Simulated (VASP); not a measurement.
Set up this calculation in VASP 6.6.1, as the native input.

```
Task                   : single point
Functional             : LDA
Potentials or basis    : VASP PAW LDA potentials, release 64 (Te, Pb_d)
Cutoff                 : 500 eV
k mesh                 : 6 × 6 × 6
Occupations            : gaussian, width 0.01 eV
Spin                   : no spin polarisation
Dipole correction      : no
Further INCAR settings : ALGO = Normal; EDIFF = 1e-06; NBANDS = 17
```

The structure of TePb lies in POSCAR:

```
TePb
1.0
    3.1590030435      3.1590030435      0.0000000000
   -3.1590030435      3.1590030435      0.0000000000
    0.0000000000      3.1590030435      3.2100576381
Te Pb
1 1
Direct
    0.5000000000      0.5000000000      0.0000000000
    0.0000000000      0.0000000000      0.0000000000
```

This cell differs from its parent crystal: in-plane strain -0.01.

The input as run:

INCAR

```
SYSTEM = TePb
PREC = Accurate ; ENCUT = 500
EDIFF = 1E-6 ; ISMEAR = 0
SIGMA = 0.01 ; LREAL = .False.
LASPH = .True. ; NELM = 120
ALGO = Normal ; ISIF = 2
LWAVE = .False. ; LCHARG = .False.
GGA = CA ; NBANDS = 17
GGA_COMPAT = .False.
```

KPOINTS

```
Automatic mesh
0
Gamma
  6 6 6
  0 0 0
```

Potentials or basis: VASP PAW LDA potentials, release 64 (Te, Pb_d).

The run is started by

```console
$ cat potpaw_LDA.64/Te/POTCAR potpaw_LDA.64/Pb_d/POTCAR > POTCAR
$ mpirun -np 1 vasp_std > vasp.out
```

Results of the run:

- Pressure: 0.8 GPa
- Band gap on the k mesh: 0.51 eV

Caveat: the cell differs from its parent crystal (in-plane strain -0.01); spin-orbit coupling is left out, which moves the levels of the heavy elements.

Run time: 44 s on 1 thread of AMD EPYC 7R43 64-Core Processor (Zen 3) (shared host), peak memory 0.14 GiB.
